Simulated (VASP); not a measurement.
The system is W.

```
CELL_PARAMETERS angstrom
2.80966 0.00000 0.00000
0.00000 4.86387 0.00000
0.00000 0.00000 4.92370
ATOMIC_POSITIONS crystal
W 0.79317 0.93684 0.75000
W 0.20683 0.43684 0.75000
W 0.20683 0.06316 0.25000
W 0.79317 0.56316 0.25000
```

| Item | Value |
| --- | --- |
| Program | VASP 6.6.1 |
| Task | relaxation of cell and atoms |
| Functional | PBE |
| Potentials or basis | VASP PAW PBE potentials, release 64 (W_sv) |
| Cutoff | 600 eV |
| k mesh | 7 × 5 × 5 |
| Occupations | fermi-dirac, width 0.05 eV |
| Spin | no spin polarisation |

At the start: pressure -2.4 GPa; volume 16.82 Å³/atom.

Question: Where does the relaxation end?

Answer: Over 51 steps the energy falls by 87.3 meV/atom and the volume is 16.62 Å³/atom (-1.2 %); space group Pbcm (No. 57, to 0.1 Å) before and after.

Step by step:
```csv
step,energy change (eV),largest force (eV/Å),pressure (GPa),volume (Å³)
1,0.0000,0.0252,-2.39,67.29
3,-0.0069,0.0543,0.63,66.56
5,-0.0549,0.3390,3.18,66.09
7,-0.0556,0.3694,3.54,66.04
9,-0.0623,0.4377,2.96,66.22
11,-0.0629,0.4636,2.80,66.28
13,-0.0791,0.4625,0.67,66.73
15,-0.0983,0.4756,-2.17,67.32
17,-0.1628,0.5085,0.05,66.56
19,-0.2139,0.4910,3.63,65.55
21,-0.2880,0.3149,2.05,65.78
23,-0.3114,0.2108,1.15,65.94
25,-0.3231,0.1956,0.60,66.08
27,-0.3392,0.1650,-0.70,66.50
29,-0.3418,0.1321,0.88,66.16
31,-0.3464,0.0911,0.38,66.31
33,-0.3490,0.0264,-0.35,66.54
35,-0.3492,0.0081,0.15,66.45
37,-0.3493,0.0060,-0.03,66.50
39,-0.3493,0.0081,-0.13,66.51
41,-0.3493,0.0064,-0.11,66.50
43,-0.3493,0.0075,0.13,66.45
45,-0.3493,0.0063,0.04,66.46
47,-0.3493,0.0068,0.13,66.45
49,-0.3493,0.0052,0.07,66.47
51,-0.3493,0.0045,-0.06,66.49
```

Final structure:
```cif
data_structure
_symmetry_space_group_name_H-M 'P 1'
_symmetry_Int_Tables_number 1
_cell_length_a 2.6453
_cell_length_b 5.2348
_cell_length_c 4.8015
_cell_angle_alpha 90.000
_cell_angle_beta 90.000
_cell_angle_gamma 90.000
_cell_volume 66.49
loop_
_atom_site_label
_atom_site_type_symbol
_atom_site_fract_x
_atom_site_fract_y
_atom_site_fract_z
_atom_site_occupancy
W1 W 0.80681 0.90338 0.75000 1
W2 W 0.19319 0.40338 0.75000 1
W3 W 0.19319 0.09662 0.25000 1
W4 W 0.80681 0.59662 0.25000 1
```

The PBE cell relaxation behind this (4 atoms in its input) took 19 min (wall time) on one MPI rank of Intel Xeon Platinum 8488C (Sapphire Rapids). Launch command: `mpirun -np 1 vasp_std > vasp.out`. The host was shared, so the time is rough.
